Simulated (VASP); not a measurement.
Input of a VASP 6.6.1 run:

Contents of INCAR:

```
  PREC = Accurate
  ENCUT = 520
  EDIFF = 1E-7
  ISMEAR = 0
  SIGMA = 0.02
  LREAL = F
  LASPH = T
  NELM = 120
  ALGO = Normal
  ISIF = 2
  LWAVE = F
  LCHARG = F
  GGA = PE
  IBRION = 2
  NSW = 60
  EDIFFG = -0.002
  GGA_COMPAT = F
  NELMIN = 4
```

KPOINTS

```
regular mesh
0
Gamma
  10 10 10
```

Contents of POSCAR:

```
C
1.0
    0.0000000000      1.7679449668      1.7902635526
    1.7679449668      0.0000000000      1.7902635526
    1.7679449668      1.7679449668      0.0000000000
C
2
Direct
    0.0000000000      0.0000000000      0.0000000000
    0.2500000000      0.2500000000      0.2500000000
```

Potentials or basis: VASP PAW PBE potentials, release 64 (C).

Launch:

```bash
$ cat potpaw_PBE.64/C/POTCAR > POTCAR
$ mpirun -np 1 vasp_std > vasp.out
```

**Question.** What does it give for the band gap on the k mesh?

**Answer.** 4.03 eV (least direct gap 5.51 eV).

Stress tensor (GPa, compression positive):
```
12.61  0.00  0.00
 0.00 12.61  0.00
 0.00  0.00  0.62
```

Caveat: the cell differs from its parent crystal (strained cell). A k mesh can miss the band edges.

Cost: the PBE relaxation behind this (2 atoms in its input) took 9.3 s of wall time on one MPI rank of Intel Xeon (Emerald Rapids). The host was shared with other jobs, which can slow a run.
